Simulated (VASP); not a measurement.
# Be4TeSe3 (P-4m2) in VASP: a series of runs

Runs on Be4TeSe3. Level: PBE. Tasks: single point.

Program: VASP 6.6.1. These are calculated values, not measurements. Logs are shortened: lines on timing, memory, paths and dates and some standing lists are left out, and cuts for length are marked.

## Step 1: The cell of the first run

The structure is tetragonal, space group P-4m2 (No. 115). The conventional cell has a = 3.809 Å, b = 3.809 Å, c = 10.364 Å, α = 90.00°, β = 90.00°, γ = 90.00°. Be (site symmetry 2mm) has 4 Se at 2.27 Å within 3.0 Å. Within 3.0 Å of Be (site symmetry 2mm) lie 2 Se at 2.27 Å and 2 Te at 2.40 Å. Te (site symmetry -4m2) has 4 Be at 2.40 Å within 3.2 Å. Se (site symmetry 2mm) has 4 Be at 2.27 Å within 3.0 Å. Within 3.0 Å of Se (site symmetry -4m2) lie 4 Be at 2.27 Å.

## Step 2: Single point, PBE

Input file INCAR:

```
SYSTEM = Be4TeSe3
  PREC = Accurate
  ENCUT = 600
  EDIFF = 1E-6
  ISMEAR = 0
  SIGMA = 0.1
  LREAL = .FALSE.
  LASPH = .TRUE.
  NELM = 120
  ALGO = Normal
  ISIF = 2
  LWAVE = .FALSE.
  LCHARG = .FALSE.
  GGA = PE
  NBANDS = 26
  GGA_COMPAT = .FALSE.
```

Input file KPOINTS:

```
Automatic mesh
0
G
  4 4 2
  0 0 0
```

Input file POSCAR:

```
Be4TeSe3
1.0
    3.8085466709      0.0000000000      0.0000000000
    0.0000000000      3.8085466709      0.0000000000
    0.0000000000      0.0000000000     10.3644399849
Be Te Se
4 1 3
Direct
    0.5000000000      0.0000000000      0.3802416575
    0.0000000000      0.5000000000      0.6197583425
    0.0000000000      0.5000000000      0.1412421140
    0.5000000000      0.0000000000      0.8587578860
    0.0000000000      0.0000000000      0.0000000000
    0.5000000000      0.5000000000      0.2604647672
    0.0000000000      0.0000000000      0.5000000000
    0.5000000000      0.5000000000      0.7395352328
```

Potentials or basis: VASP PAW PBE potentials, release 64 (Be, Te, Se).

Started as:

```console
cat potpaw_PBE.64/Be/POTCAR potpaw_PBE.64/Te/POTCAR potpaw_PBE.64/Se/POTCAR > POTCAR
mpirun -np 1 vasp_std > vasp.out
```

OUTCAR:

```text
SYSTEM = Be4TeSe3
   PREC = Accurate
   ENCUT = 600
   EDIFF = 1E-6
   ISMEAR = 0
   LREAL = .FALSE.
   LASPH = .TRUE.
   NELM = 120
   ISIF = 2
   GGA = PE

 ion  position               nearest neighbor table
   1  0.500  0.000  0.380-   7 2.27   7 2.27   6 2.27   6 2.27
   2  0.000  0.500  0.620-   7 2.27   7 2.27   8 2.27   8 2.27
   3  0.000  0.500  0.141-   6 2.27   6 2.27   5 2.40   5 2.40
   4  0.500  0.000  0.859-   8 2.27   8 2.27   5 2.40   5 2.40
   5  0.000  0.000  0.000-   3 2.40   4 2.40   3 2.40   4 2.40
   6  0.500  0.500  0.260-   3 2.27   3 2.27   1 2.27   1 2.27
   7  0.000  0.000  0.500-   1 2.27   2 2.27   2 2.27   1 2.27
   8  0.500  0.500  0.740-   4 2.27   4 2.27   2 2.27   2 2.27

  LATTYP: Found a simple tetragonal cell.
 ALAT       =     3.8085466709
 C/A-ratio  =     2.7213635228

  Lattice vectors:

 A1 = (   3.8085466709,   0.0000000000,   0.0000000000)
 A2 = (   0.0000000000,   3.8085466709,   0.0000000000)
 A3 = (   0.0000000000,   0.0000000000,  10.3644399849)

Analysis of symmetry for initial positions (statically):
=====================================================================
 Subroutine PRICEL returns:
 Original cell was already a primitive cell.

 Routine SETGRP: Setting up the symmetry group for a
 simple tetragonal supercell.

 Subroutine GETGRP returns: Found  8 space group operations
 (whereof  8 operations were pure point group operations)
 out of a pool of 16 trial point group operations.

The static configuration has the point symmetry D_2d.

Analysis of symmetry for dynamics (positions and initial velocities):
=====================================================================
 Subroutine PRICEL returns:
 Original cell was already a primitive cell.

 Routine SETGRP: Setting up the symmetry group for a
 simple tetragonal supercell.

 Subroutine GETGRP returns: Found  8 space group operations
 (whereof  8 operations were pure point group operations)
 out of a pool of 16 trial point group operations.

The dynamic configuration has the point symmetry D_2d.

 Subroutine INISYM returns: Found  8 space group operations
 (whereof  8 operations are pure point group operations),
 and found     1 'primitive' translations

----------------------------------------------------------------------------------------

                                     Primitive cell

  volume of cell :     150.3365

  direct lattice vectors                    reciprocal lattice vectors
     3.808546671  0.000000000  0.000000000     0.262567348  0.000000000  0.000000000
     0.000000000  3.808546671  0.000000000     0.000000000  0.262567348  0.000000000
     0.000000000  0.000000000 10.364439985     0.000000000  0.000000000  0.096483746

  length of vectors
     3.808546671  3.808546671 10.364439985     0.262567348  0.262567348  0.096483746

  position of ions in fractional coordinates (direct lattice)
     0.500000000  0.000000000  0.380241658
     0.000000000  0.500000000  0.619758342
     0.000000000  0.500000000  0.141242114
     0.500000000  0.000000000  0.858757886
     0.000000000  0.000000000  0.000000000
     0.500000000  0.500000000  0.260464767
     0.000000000  0.000000000  0.500000000
     0.500000000  0.500000000  0.739535233

  ion indices of the primitive-cell ions
   primitive index   ion index
                 1           1
                 2           2
                 3           3
                 4           4
                 5           5
                 6           6
                 7           7
                 8           8

----------------------------------------------------------------------------------------

 KPOINTS: Automatic mesh

Automatic generation of k-mesh.
 Grid dimensions read from file:
 generate k-points for:    4    4    2

 Generating k-lattice:

  Cartesian coordinates                     Fractional coordinates (reciprocal lattice)
     0.065641837  0.000000000  0.000000000     0.250000000  0.000000000  0.000000000
     0.000000000  0.065641837  0.000000000     0.000000000  0.250000000  0.000000000
     0.000000000  0.000000000  0.048241873     0.000000000  0.000000000  0.500000000

  Length of vectors
     0.065641837  0.065641837  0.048241873

  Shift w.r.t. Gamma in fractional coordinates (k-lattice)
     0.000000000  0.000000000  0.000000000

 Subroutine IBZKPT returns following result:
 ===========================================

 Found     12 irreducible k-points:

 Following reciprocal coordinates:
            Coordinates               Weight
  0.000000  0.000000  0.000000      1.000000
  0.250000  0.000000  0.000000      4.000000
  0.500000  0.000000  0.000000      2.000000
  0.250000  0.250000  0.000000      4.000000
  0.500000  0.250000  0.000000      4.000000
  0.500000  0.500000  0.000000      1.000000
  0.000000  0.000000  0.500000      1.000000
  0.250000  0.000000  0.500000      4.000000
  0.500000  0.000000  0.500000      2.000000
  0.250000  0.250000  0.500000      4.000000
  0.500000  0.250000  0.500000      4.000000
  0.500000  0.500000  0.500000      1.000000
   k-points           NKPTS =     12   k-points in BZ     NKDIM =     12   number of bands    NBANDS=     26
   number of dos      NEDOS =    301   number of ions     NIONS =      8
   total plane-waves  NPLWV =  75600
   dimension x,y,z NGX =    30 NGY =   30 NGZ =   84
   dimension x,y,z NGXF=    60 NGYF=   60 NGZF=  168
   ions per type =               4   1   3
   NGX,Y,Z   is equivalent  to a cutoff of  13.10, 13.10, 13.47 a.u.
   NGXF,Y,Z  is equivalent  to a cutoff of  26.19, 26.19, 26.95 a.u.
 SYSTEM =  Be4TeSe3
   PREC   = accura    normal or accurate (medium, high low for compatibility)
   ISTART =      0    job   : 0-new  1-cont  2-samecut
   ICHARG =      2    charge: 1-file 2-atom 10-const
   ISPIN  =      1    spin polarized calculation?
   LNONCOLLINEAR =      F non collinear calculations
   LSORBIT =      F    spin-orbit coupling
   LASPH  =      T    aspherical Exc in radial PAW
   ENCUT  =  600.0 eV  44.10 Ry    6.64 a.u.   7.61  7.61 20.70*2*pi/ulx,y,z
   NELM   =    120;   NELMIN=  2; NELMDL= -5     # of ELM steps
   EDIFF  = 0.1E-05   stopping-criterion for ELM
   LREAL  =      F    real-space projection
   EDIFFG = 0.1E-04   stopping-criterion for IOM
   NSW    =      0    number of steps for IOM
   IBRION =     -1    ionic relax: 0-MD 1-quasi-New 2-CG
   NFREE  =      0    steps in history (QN), initial steepest desc. (CG)
   ISIF   =      2    stress and relaxation
   ISYM   =      2    0-nonsym 1-usesym 2-fastsym
   POTIM  = 0.5000    time-step for ionic-motion
   TEBEG  =    0.0;   TEEND  =   0.0 temperature during run
   PSTRESS=    0.0 pullay stress
   NELECT =      32.0000    total number of electrons
   NUPDOWN=      -1.0000    fix difference up-down
   EMIN   =  10.00;   EMAX   =-10.00  energy-range for DOS
   EFERMI =   0.00;   METHOD = LEGACY
   ISMEAR =     0;   SIGMA  =   0.10  broadening in eV -4-tet -1-fermi 0-gaus
   EFERMI_NEDOS =   21; number of points for ismear=-14 and -15
   IALGO  =     38    algorithm
   IMIX   =      4    mixing-type and parameters
     AMIX     =   0.40;   BMIX     =  1.00
     AMIX_MAG =   1.60;   BMIX_MAG =  1.00
  volume/ion in A,a.u.               =      18.79       126.82
  Fermi-wavevector in a.u.,A,eV,Ry     =   0.977470  1.847150 12.999649  0.955447
  Thomas-Fermi vector in A             =   2.108170
   LORBIT       =      0    0 simple, 1 ext, 2 COOP (PROOUT), +10 PAW based schemes
   GGA     = PE    functional components
   LHFCALC =     F    Hartree Fock is set to
   AEXX    =    0.0000 exact exchange contribution
   IVDW    =     0    specifies the selected vdW correction
   LEPSILON=     F    determine dielectric tensor
   LRPA    =     F    only Hartree local field effects (RPA)
 non-spin polarized calculation
 Gauss-broadening in eV      SIGMA  =   0.10
  energy-cutoff  :      600.00
  volume of cell :      150.34
 maximum number of plane-waves:      5042
   NGX = 15   NGY = 15   NGZ = 41

 number of electron      31.9999999 magnetization

 Free energy of the ion-electron system (eV)
  ---------------------------------------------------
  ext. energy  EPLUGINS =         0.00000000
  ---------------------------------------------------
  free energy    TOTEN  =       -33.87749288 eV

  energy without entropy =      -33.87749288  energy(sigma->0) =      -33.87749288

 E-fermi :   4.2964     XC(G=0):  -9.2255

 val. band max:        3.8028452940   @ k =   0.0000   0.0000   0.0000
 cond. band min:       5.9122080880   @ k =   0.0000   0.0000   0.0000
 fundamental gap:      2.1093627940
 Fermi energy:         4.2964453635

 k-point     1 :       0.0000    0.0000    0.0000
  band No.  band energies     occupation
      1      -9.9003      2.00000
      2      -9.2974      2.00000
      3      -8.7423      2.00000
      4      -7.2121      2.00000
      5      -1.1436      2.00000
      6       0.7347      2.00000
[... 18 lines left out ...]
     25       8.9387      0.00000
     26       9.1451      0.00000

 k-point     2 :       0.2500    0.0000    0.0000
  band No.  band energies     occupation
      1      -9.5769      2.00000
      2      -9.0940      2.00000
      3      -8.6559      2.00000
      4      -7.0372      2.00000
      5      -0.8736      2.00000
      6      -0.8289      2.00000
[... 18 lines left out ...]
     25       9.7469      0.00000
     26       9.9374      0.00000

 k-point     3 :       0.5000    0.0000    0.0000
  band No.  band energies     occupation
      1      -8.9196      2.00000
      2      -8.8875      2.00000
      3      -8.8619      2.00000
      4      -6.8194      2.00000
      5      -1.9222      2.00000
      6      -1.8137      2.00000
[... 224 lines left out ...]
 k-point    11 :       0.5000    0.2500    0.5000
  band No.  band energies     occupation
      1      -8.7206      2.00000
      2      -8.7072      2.00000
      3      -8.7046      2.00000
      4      -6.4996      2.00000
      5      -1.2569      2.00000
      6      -1.2201      2.00000
[... 18 lines left out ...]
     25      10.6521      0.00000
     26      10.6593      0.00000

 k-point    12 :       0.5000    0.5000    0.5000
  band No.  band energies     occupation
      1      -8.5201      2.00000
      2      -8.5065      2.00000
      3      -8.5061      2.00000
      4      -6.0943      2.00000
      5      -1.3308      2.00000
      6      -1.3308      2.00000
[... 18 lines left out ...]
     25      12.8075      0.00000
     26      13.2319      0.00000

------------------------ aborting loop because EDIFF is reached ----------------------------------------

  FORCE on cell =-STRESS in cart. coord.  units (eV):
  Direction    XX          YY          ZZ          XY          YZ          ZX
  --------------------------------------------------------------------------------------
  -------------------------------------------------------------------------------------
  Total       -0.8051747     -0.8051747      0.8253697      0.0000000      0.0000000      0.0000000
  in kB       -8.5809681     -8.5809681      8.7961921      0.0000000      0.0000000      0.0000000
  external PRESSURE =      -2.7885813 kB  Pullay stress =       0.0000000 kB

 VOLUME and BASIS-vectors are now :
 -----------------------------------------------------------------------------
  energy-cutoff  :      600.00
  volume of cell :      150.34
      direct lattice vectors                 reciprocal lattice vectors
     3.808546671  0.000000000  0.000000000     0.262567348  0.000000000  0.000000000
     0.000000000  3.808546671  0.000000000     0.000000000  0.262567348  0.000000000
     0.000000000  0.000000000 10.364439985     0.000000000  0.000000000  0.096483746

 POSITION                                       TOTAL-FORCE (eV/Angst)
 -----------------------------------------------------------------------------------
      1.90427      0.00000      3.94099         0.000000     -0.000000      0.012428
      0.00000      1.90427      6.42345         0.000000     -0.000000     -0.012428
      0.00000      1.90427      1.46390         0.000000     -0.000000     -0.013338
      1.90427      0.00000      8.90054         0.000000     -0.000000      0.013338
      0.00000      0.00000      0.00000         0.000000     -0.000000     -0.000000
      1.90427      1.90427      2.69957         0.000000      0.000000      0.006940
      0.00000      0.00000      5.18222        -0.000000     -0.000000     -0.000000
      1.90427      1.90427      7.66487         0.000000      0.000000     -0.006940
 -----------------------------------------------------------------------------------
    total drift:                                0.000000      0.000000      0.000000

  FREE ENERGIE OF THE ION-ELECTRON SYSTEM (eV)
  ---------------------------------------------------
  free  energy   TOTEN  =       -33.8774928803 eV

  energy  without entropy=      -33.8774928803  energy(sigma->0) =      -33.87749288
```

Wall time 52 s (1 thread of Intel Xeon (Emerald Rapids), shared host); peak memory 0.28 GiB.

What came out:

```
Free energy            : -33.8775 eV
Pressure               : -0.3 GPa
Largest force          : 0.013 eV/Å
Band gap on the k mesh : 2.11 eV
```

Forces on the atoms (eV/Å):
```
Be   0.000  0.000  0.012
Be   0.000  0.000 -0.012
Be   0.000  0.000 -0.013
Be   0.000  0.000  0.013
Te   0.000  0.000  0.000
Se   0.000  0.000  0.007
Se   0.000  0.000  0.000
Se   0.000  0.000 -0.007
```

Levels at points of the mesh, in eV from the valence-band top:
| k point | band 14 | band 15 | band 16 | band 17 | band 18 | band 19 |
| --- | --- | --- | --- | --- | --- | --- |
| (0.00, 0.00, 0.00) | -0.06 | 0.00 | 0.00 | 2.11 | 3.06 | 3.19 |
| (0.50, 0.00, 0.00) | -1.11 | -1.02 | -0.29 | 3.36 | 3.70 | 4.12 |
| (0.50, 0.50, 0.00) | -2.58 | -2.58 | -2.40 | 2.36 | 2.46 | 3.70 |
| (0.00, 0.00, 0.50) | -1.16 | -0.30 | -0.30 | 2.35 | 2.60 | 3.71 |
| (0.50, 0.00, 0.50) | -1.78 | -1.77 | -0.29 | 3.88 | 3.98 | 4.01 |
| (0.50, 0.50, 0.50) | -3.02 | -3.02 | -2.65 | 3.53 | 3.54 | 3.63 |

Caveat: spin-orbit coupling is left out, which moves the levels of the heavy elements. A k mesh can miss the band edges.

## Step 3: Single point, PBE

Input file INCAR:

```
PREC = Accurate ; ENCUT = 600
EDIFF = 1E-6 ; ISMEAR = 0
SIGMA = 0.15 ; LREAL = False
LASPH = True ; NELM = 120
ALGO = Normal ; ISIF = 2
LWAVE = False ; LCHARG = True
GGA = PE ; LELF = True
LVHAR = True ; NBANDS = 26
GGA_COMPAT = False
```

Input file KPOINTS:

```
Automatic mesh
0
Gamma
  3 3 2
```

POSCAR is that of step 2.

Potentials or basis: VASP PAW PBE potentials, release 64 (Be, Te, Se).

Started as:

```console
cat potpaw_PBE.64/Be/POTCAR potpaw_PBE.64/Te/POTCAR potpaw_PBE.64/Se/POTCAR > POTCAR
mpirun -np 1 vasp_std > vasp.out
```

Run time: 35 s. Hardware: 1 thread of Intel Xeon 8481C, shared host; peak memory 0.26 GiB.

Results (log left out):

- Free energy: -33.6228 eV
- Pressure: 0.1 GPa
- Largest force: 0.018 eV/Å
- Band gap on the k mesh: 2.11 eV

Forces in eV/Å, atoms in the order of the input:
```
Be   0.000  0.000  0.012
Be   0.000  0.000 -0.012
Be   0.000  0.000 -0.013
Be   0.000  0.000  0.013
Te   0.000  0.000  0.000
Se   0.000  0.000  0.018
Se   0.000  0.000  0.000
Se   0.000  0.000 -0.018
```

Stress tensor (GPa, compression positive):
```
0.04 0.00 0.00
0.00 0.04 0.00
0.00 0.00 0.19
```

Levels at points of the mesh, in eV from the valence-band top:
```
           k point  band 12  band 13  band 14  band 15  band 16  band 17  band 18  band 19  band 20  band 21
(0.00, 0.00, 0.00)    -1.61    -1.61    -0.06     0.00     0.00     2.11     3.06     3.19     3.39     3.96
(0.00, 0.00, 0.50)    -1.18    -1.16    -1.16    -0.30    -0.30     2.35     2.60     3.71     3.76     3.94
```

Caveat: the k points lie up to 0.55 Å⁻¹ apart; spin-orbit coupling is left out, which moves the levels of the heavy elements. A k mesh can miss the band edges.
